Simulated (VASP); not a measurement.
# GaN in VASP: relaxation of the atoms with LDA

Aim: the relaxation of the atoms of GaN with LDA.

All numbers are computed with VASP 6.6.1; they aren't measurements. Logs are shortened: lines on timing, memory, paths and dates and some standing lists are left out, and cuts for length are marked.

### Step 1. The cell of the first run

The cell holds a slab with vacuum, 6 atoms: a = 3.150 Å, b = 4.455 Å, c = 19.150 Å, α = 90.00°, β = 90.00°, γ = 90.00°.

### Step 2. Relaxation of the atoms, LDA

The input, INCAR:

```
SYSTEM = GaN
ALGO = Normal
DIPOL = 0.5 0.5 0.500
EDIFF = 1E-7
EDIFFG = -0.01
ENCUT = 520
GGA = CA
IBRION = 2
IDIPOL = 3
ISIF = 2
ISMEAR = -1
KPAR = 2
LASPH = .TRUE.
LCHARG = .FALSE.
LDIPOL = .TRUE.
LREAL = .FALSE.
LWAVE = .FALSE.
NELM = 100
NSW = 60
PREC = Accurate
SIGMA = 0.02
```

The input, KPOINTS:

```
k-points
0
G
  8 6 1
  0 0 0
```

The input, POSCAR:

```
GaN
1.0
    3.1502581348      0.0000000000      0.0000000000
    0.0000000000      4.4551377792      0.0000000000
    0.0000000000      0.0000000000     19.1503000000
Ga N
3 3
Direct
    0.2500000000      0.1250000000      0.4177491179
    0.7500000000      0.6250000000      0.5000000000
    0.2500000000      0.1250000000      0.5822508821
    0.7500000000      0.8750000000      0.4177491179
    0.2500000000      0.3750000000      0.5000000000
    0.7500000000      0.8750000000      0.5822508821
```

Potentials or basis: VASP PAW LDA potentials, release 64 (Ga_d, N).

Run with:

```bash
$ cat potpaw_LDA.64/Ga_d/POTCAR potpaw_LDA.64/N/POTCAR > POTCAR
$ mpirun -np 2 vasp_std > vasp.out
```

OUTCAR:

```text
SYSTEM = GaN
   EDIFF = 1E-7
   EDIFFG = -0.01
   ENCUT = 520
   GGA = CA
   IBRION = 2
   ISIF = 2
   ISMEAR = -1
   LASPH = .TRUE.
   LREAL = .FALSE.
   NELM = 100
   NSW = 60
   PREC = Accurate

 ion  position               nearest neighbor table
   1  0.250  0.125  0.418-   4 1.93   4 1.93   5 1.93
   2  0.750  0.625  0.500-   5 1.93   5 1.93   6 1.93   4 1.93
   3  0.250  0.125  0.582-   6 1.93   6 1.93   5 1.93
   4  0.750  0.875  0.418-   1 1.93   1 1.93   2 1.93
   5  0.250  0.375  0.500-   2 1.93   2 1.93   3 1.93   1 1.93
   6  0.750  0.875  0.582-   3 1.93   3 1.93   2 1.93

  LATTYP: Found a simple orthorhombic cell.
 ALAT       =     3.1502581348
 B/A-ratio  =     1.4142135624
 C/A-ratio  =     6.0789621614

  Lattice vectors:

 A1 = (   3.1502581348,   0.0000000000,   0.0000000000)
 A2 = (   0.0000000000,   4.4551377792,   0.0000000000)
 A3 = (   0.0000000000,   0.0000000000,  19.1503000000)

Analysis of symmetry for initial positions (statically):
=====================================================================
 Subroutine PRICEL returns:
 Original cell was already a primitive cell.

 Routine SETGRP: Setting up the symmetry group for a
 simple orthorhombic supercell.

 Subroutine GETGRP returns: Found  4 space group operations
 (whereof  2 operations were pure point group operations)
 out of a pool of  8 trial point group operations.

The static configuration has the point symmetry C_1h.
 The point group associated with its full space group is C_2v.

Analysis of symmetry for dynamics (positions and initial velocities):
=====================================================================
 Subroutine PRICEL returns:
 Original cell was already a primitive cell.

 Routine SETGRP: Setting up the symmetry group for a
 simple orthorhombic supercell.

 Subroutine GETGRP returns: Found  4 space group operations
 (whereof  2 operations were pure point group operations)
 out of a pool of  8 trial point group operations.

The dynamic configuration has the point symmetry C_1h.
 The point group associated with its full space group is C_2v.

[... 138 lines left out ...]
   NGX = 11   NGY = 17   NGZ = 71

--------------------------------------- Ionic step        1  -------------------------------------------

 number of electron      53.9999965 magnetization

 Free energy of the ion-electron system (eV)
  ---------------------------------------------------
  ext. energy  EPLUGINS =         0.00000000
  ---------------------------------------------------
  free energy    TOTEN  =       -37.05551428 eV

  energy without entropy =      -37.05427284  energy(sigma->0) =      -37.05489356

------------------------ aborting loop because EDIFF is reached ----------------------------------------

  FORCE on cell =-STRESS in cart. coord.  units (eV):
  Direction    XX          YY          ZZ          XY          YZ          ZX
  --------------------------------------------------------------------------------------
  -------------------------------------------------------------------------------------
  Total       -3.4891469     -6.4915378     -0.5683772      0.0000000      0.0000000      0.0000000
  in kB      -20.7992164    -38.6968231     -3.3881638      0.0000000      0.0000000      0.0000000
  external PRESSURE =     -20.9614011 kB  Pullay stress =       0.0000000 kB
[... 101 lines left out ...]
  FREE ENERGIE OF THE ION-ELECTRON SYSTEM (eV)
  ---------------------------------------------------
  free  energy   TOTEN  =       -37.7677641964 eV

  energy  without entropy=      -37.7677641963  energy(sigma->0) =      -37.76776420

[... ionic steps 4 to 8 ...]

--------------------------------------- Ionic step        9  -------------------------------------------

 number of electron      53.9999972 magnetization

 dipolmoment           0.000000      0.000000     -0.000000 electrons x Angstroem

------------------------ aborting loop because EDIFF is reached ----------------------------------------

  FORCE on cell =-STRESS in cart. coord.  units (eV):
  Direction    XX          YY          ZZ          XY          YZ          ZX
  --------------------------------------------------------------------------------------
  -------------------------------------------------------------------------------------
  Total        1.6604059     -1.1759554     -0.0742282      0.0000000      0.0000000      0.0000000
  in kB        9.8978753     -7.0100091     -0.4424832      0.0000000      0.0000000      0.0000000
  external PRESSURE =       0.8151277 kB  Pullay stress =       0.0000000 kB
[... 67 lines left out ...]
--------------------------------------- Ionic step       11  -------------------------------------------

 number of electron      53.9999973 magnetization

 dipolmoment           0.000000      0.000000      0.000000 electrons x Angstroem

 Free energy of the ion-electron system (eV)
  ---------------------------------------------------
  ext. energy  EPLUGINS =         0.00000000
  ---------------------------------------------------
  free energy    TOTEN  =       -37.87401880 eV

  energy without entropy =      -37.87401880  energy(sigma->0) =      -37.87401880

 E-fermi :  -2.5493     XC(G=0):  -3.8754

 val. band max:       -3.0313077033   @ k =   0.0000   0.5000   0.0000
 cond. band min:      -1.7417976481   @ k =   0.0000   0.0000   0.0000
 fundamental gap:      1.2895100551
 Fermi energy:        -2.5492936864

 k-point     1 :       0.0000    0.0000    0.0000
  band No.  band energies     occupation
      1     -18.9621      2.00000
      2     -18.3223      2.00000
      3     -18.2768      2.00000
      4     -17.0932      2.00000
      5     -17.0903      2.00000
      6     -17.0522      2.00000
[... 689 lines left out ...]
     31       3.1623      0.00000
     32       4.3464      0.00000

------------------------ aborting loop because EDIFF is reached ----------------------------------------

 vacuum level on the upper side and lower side of the slab       (xc-potential included)        -0.012        -0.012

  FORCE on cell =-STRESS in cart. coord.  units (eV):
  Direction    XX          YY          ZZ          XY          YZ          ZX
  --------------------------------------------------------------------------------------
  -------------------------------------------------------------------------------------
  Total        1.7504639     -1.1140926     -0.0426854      0.0000000      0.0000000      0.0000000
  in kB       10.4347220     -6.6412375     -0.2544527      0.0000000      0.0000000      0.0000000
  external PRESSURE =       1.1796773 kB  Pullay stress =       0.0000000 kB
[... 21 lines left out ...]
  FREE ENERGIE OF THE ION-ELECTRON SYSTEM (eV)
  ---------------------------------------------------
  free  energy   TOTEN  =       -37.8740188038 eV

  energy  without entropy=      -37.8740188038  energy(sigma->0) =      -37.87401880

 reached required accuracy - stopping structural energy minimisation

 vacuum level on the upper side and lower side of the slab         2.811         2.811
```

OSZICAR:

```text
N       E                     dE             d eps       ncg     rms          rms(c)
DAV:   1     0.488279459939E+03    0.48828E+03   -0.26042E+04  1368   0.187E+03
DAV:   2     0.464527055273E+02   -0.44183E+03   -0.43107E+03  1584   0.457E+02
[... 153 lines left out ...]
       N       E                     dE             d eps       ncg     rms          rms(c)
DAV:   1    -0.378740064328E+02    0.14059E-05   -0.51999E-03  1296   0.414E-01    0.118E-02
DAV:   2    -0.378740186578E+02   -0.12225E-04   -0.15549E-04  1584   0.106E-01    0.578E-03
DAV:   3    -0.378740188271E+02   -0.16929E-06   -0.12092E-05  1576   0.321E-02    0.407E-03
DAV:   4    -0.378740187411E+02    0.86035E-07   -0.17070E-06  1856   0.209E-02    0.240E-03
DAV:   5    -0.378740188038E+02   -0.62759E-07   -0.63838E-07  1528   0.885E-03
  11 F= -.37874019E+02 E0= -.37874019E+02  d E =-.162937E-03
```

Run time: 11 min. Hardware: 2 MPI ranks of Intel Xeon Platinum 8259CL at 2.50GHz (Skylake/Cascade Lake), shared host; peak memory 0.36 GiB.

Results:

| Item | Value |
| --- | --- |
| Free energy | -37.8740 eV |
| Energy gained by relaxing | 136.4 meV/atom |
| Ionic steps | 11 |
| Largest force after relaxing | 0.004 eV/Å |
| Band gap on the k mesh | 1.29 eV (least direct gap 1.74 eV) |

Forces on the atoms (eV/Å):
```
Ga   0.000 -0.001 -0.001
Ga   0.000 -0.004  0.000
Ga   0.000 -0.001  0.001
N    0.000  0.002 -0.001
N    0.000  0.003  0.000
N    0.000  0.002  0.001
```

The path:
```
step  energy change (eV)  largest force (eV/Å)  pressure (GPa)
   1              0.0000                2.8832           -2.10
   2             -0.7072                0.9712           -0.66
   3             -0.7122                0.9717           -0.50
   4             -0.7958                0.4075           -0.32
   5             -0.8120                0.2382           -0.20
   6             -0.8168                0.1037           -0.05
   7             -0.8169                0.1363           -0.03
   8             -0.8182                0.0444            0.04
   9             -0.8183                0.0439            0.08
  10             -0.8185                0.0139            0.13
  11             -0.8185                0.0040            0.12
```

Final structure:
```yaml
crystal:
  lattice:
    - [3.15026, 0.00000, 0.00000]
    - [0.00000, 4.45514, 0.00000]
    - [0.00000, 0.00000, 19.15030]
  atoms:
    - { symbol: Ga, position: [0.25000, 0.09319, 0.42579] }
    - { symbol: Ga, position: [0.75000, 0.63905, 0.50000] }
    - { symbol: Ga, position: [0.25000, 0.09319, 0.57421] }
    - { symbol: N, position: [0.75000, 0.88982, 0.41553] }
    - { symbol: N, position: [0.25000, 0.39493, 0.50000] }
    - { symbol: N, position: [0.75000, 0.88982, 0.58447] }
```

Levels at points of the mesh, in eV from the valence-band top:
| k point | band 25 | band 26 | band 27 | band 28 | band 29 | band 30 |
| --- | --- | --- | --- | --- | --- | --- |
| (0.00, 0.00, 0.00) | -0.64 | -0.45 | -0.45 | 1.29 | 3.36 | 3.75 |
| (0.50, 0.00, 0.00) | -1.98 | -1.09 | -0.04 | 1.84 | 3.92 | 4.66 |
| (0.00, 0.50, 0.00) | -1.20 | -0.92 | 0.00 | 2.90 | 3.34 | 4.39 |
| (0.50, 0.50, 0.00) | -2.39 | -0.81 | 0.00 | 2.20 | 4.05 | 5.41 |
